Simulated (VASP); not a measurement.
A run of VASP 6.6.1:

POSCAR

```
CuI
1.0
    3.8183178641     -3.7957329909      0.0000000000
    3.8183178641      3.7957329909      0.0000000000
    0.0000000000      0.0000000000      4.4052365043
Cu I
2 2
Direct
    0.4204388300      0.5795611700      0.7500000000
    0.5795611700      0.4204388300      0.2500000000
    0.7700426800      0.2299573200      0.7500000000
    0.2299573200      0.7700426800      0.2500000000
```

File INCAR.step1:

```
SYSTEM = CuI
ALGO = Normal ; EDIFF = 1E-4
ENCUT = 520 ; GGA = PE
ISMEAR = 0 ; LASPH = .TRUE.
LCHARG = .FALSE. ; LREAL = .FALSE.
LWAVE = .TRUE. ; NBANDS = 26
NELM = 60 ; PREC = Accurate
SIGMA = 0.01
```

INCAR.step2

```
SYSTEM = CuI
ALGO = Normal ; EDIFF = 1E-7
ENCUT = 520 ; ISIF = 2
ISMEAR = 0 ; ISTART = 1
LASPH = .TRUE. ; LCHARG = .TRUE.
LELF = .TRUE. ; LMIXTAU = .TRUE.
LREAL = .FALSE. ; LVHAR = .TRUE.
LWAVE = .FALSE. ; METAGGA = R2SCAN
NBANDS = 26 ; NELM = 60
PREC = Accurate ; SIGMA = 0.01
```

Contents of KPOINTS:

```
k-points
0
G
  4 4 6
  0 0 0
```

Potentials or basis: VASP PAW PBE potentials, release 64 (Cu, I).

Launch:

```sh
$ cat potpaw_PBE.64/Cu/POTCAR potpaw_PBE.64/I/POTCAR > POTCAR
$ cp INCAR.step1 INCAR
$ mpirun -np 1 vasp_std > vasp.out
$ cp INCAR.step2 INCAR
$ mpirun -np 1 vasp_std > vasp.out
```

Hardware: 1 thread of Intel(R) Xeon(R) 6975P-C (Granite Rapids), on a shared host.

Question: How long does it take, and how much memory?

Answer: It took 2.5 min on 1 thread of Intel(R) Xeon(R) 6975P-C (Granite Rapids), on a shared host, peak memory 0.29 GiB. Counts: k points 28.
